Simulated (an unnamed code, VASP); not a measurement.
**MgO in VASP and in the unnamed code**

```
Mg O
1.0
     0.00000    2.10377    2.10377
     2.10377    0.00000    2.10377
     2.10377    2.10377    0.00000
Mg O
1 1
Direct
  0.00000 0.00000 0.00000
  0.50000 0.50000 0.50000
```

Change from the starting cell: strained cell.

Alike in both runs: functional LDA; k mesh 10 × 10 × 10; occupations gaussian, width 0.02 eV; no spin polarisation.

The unnamed code relaxed the structure, and its values are those at the end. VASP's run is a single point on that final structure, the one shown.

```csv
,VASP,unnamed code
version,VASP 6.6.1,unnamed code
potentials or method,"VASP PAW LDA potentials, release 64 (Mg, O), cutoff 520 eV","scalar-relativistic, plane waves, PAW"
valence electrons in the cell,8,16
```

```csv
,VASP,unnamed code,unnamed code less VASP
gap on the k mesh at the Fermi level (eV),4.69,4.69,+0.005
least direct gap on the mesh (eV),4.69,4.69,+0.005
pressure (GPa),-7.2,-5.4,+1.84
```

LDA's correlation is that of Perdew and Zunger in VASP and of Perdew and Wang (1992) in the unnamed code. VASP's potentials hold 8 valence electrons a cell and the unnamed code's 16, so a difference there can come from the potentials and not from the codes. The unnamed code's warnings: stress scf threshold loose.

Time and hardware:

|  | VASP | unnamed code |
| --- | --- | --- |
| wall time | not given | 0.7 s |
| run on | 1 core | 2 threads |
| processor | Intel Xeon 6975P-C | Intel Xeon Platinum 8259CL (Skylake/Cascade Lake) |
| launch command | `mpirun -np 1 vasp_std > vasp.out` | `dft run input.yaml --threads 2 --pin off --max-ram 6144MiB --backend cpu --events-out ev --progress --plain --runs-dir out` |

Each run was timed once on a shared host, so it is rough. The unnamed code's time covers its whole relaxation. The unnamed code was a development build. These times show the scale of the cost.
